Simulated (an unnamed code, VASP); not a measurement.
## One calculation of HfTeSe, two programs

```
Hf Se Te
1.0
     3.89252    0.00000    0.00000
    -1.94626    3.37102    0.00000
     0.00000    0.00000   31.07965
Hf Se Te
1 1 1
Direct
  0.00000 0.00000 0.29357
  0.33333 0.66667 0.34024
  0.66667 0.33333 0.23493
```

Alike in both runs: task single point; functional HSE06; k mesh 6 × 6 × 1; occupations fermi-dirac, width 0.02 eV; no spin polarisation.

|  | VASP | unnamed code |
| --- | --- | --- |
| version | VASP 6.6.1 | unnamed code |
| potentials or method | VASP PAW PBE potentials, release 64 (Hf_pv, Se, Te) | plane waves, PAW |
| plane-wave cutoff (eV) | 400 | 420 |
| valence electrons in the cell | 22 | 58 |

The unnamed code gave:

- rms of the force components (eV/Å): 0.049

Task: Which values does VASP return?

Result: rms of the force components (eV/Å): 0.070.

Atom by atom the forces differ by 0.061 eV/Å (rms over components). VASP's potentials hold 22 valence electrons a cell and the unnamed code's 58, so a difference there can come from the potentials and not from the codes. The unnamed code's warnings: stress exchange threshold loose, stress scf threshold loose.

Neither program's run includes spin-orbit coupling.

Run times:

- unnamed code: 218 s of wall time on 4 threads of an Arm Neoverse V1, started by `dft run input.yaml --threads 4 --pin off --max-ram 5529MiB --backend cpu --events-out ev --progress --plain --runs-dir out`.

Each time is that of a single run on a host shared with other jobs, which can slow it. A run may also have computed things that aren't shown. The unnamed code was a development build. These times show the scale of the cost.
